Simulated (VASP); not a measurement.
The system is BaTe.

```
Ba Te
1.0
     4.24482    0.00000    0.00000
     0.00000    4.24482    0.00000
     0.00000    0.00000    4.24482
Ba Te
1 1
Direct
  0.00000 0.00000 0.00000
  0.50000 0.50000 0.50000
```

Base run:

| Quantity | Value |
| --- | --- |
| Program | VASP 6.6.1 |
| Functional | PBE0 |
| Potentials or basis | VASP PAW PBE potentials, release 64 (Ba_sv, Te) |
| Cutoff | 400 eV |
| k mesh | 4 × 4 × 4 |
| Occupations | gaussian, width 0.01 eV |
| Spin | no spin polarisation |

Its results: band gap on the k mesh 2.12 eV (least direct gap 2.33 eV); pressure -0.1 GPa.

Q: The run is repeated on the same cell with these changes: functional from PBE0 to PBE-based global hybrid with 40 % exact exchange; share of exact exchange from 0.25 to 0.4. What comes out?

A: Band gap on the k mesh 3.00 eV (least direct gap 3.21 eV); pressure -0.5 GPa.

Caveats: the structure was generated, so it needn't be the stable form of BaTe; the PAW data sets were made with another functional, which shifts forces and pressure a little; spin-orbit coupling is left out, which moves the levels of the heavy elements.

A k mesh can miss the band edges.

Timing: of two timed runs behind this (inputs of 2 atoms), the shorter took 5.4 min of wall time and the longer 6 min, on one MPI rank of Intel Xeon Platinum 8488C (Sapphire Rapids). Of these: PBE0 single point, 5.4 min. Launch command: `mpirun -np 1 vasp_std > vasp.out`. The hosts were shared with other jobs.
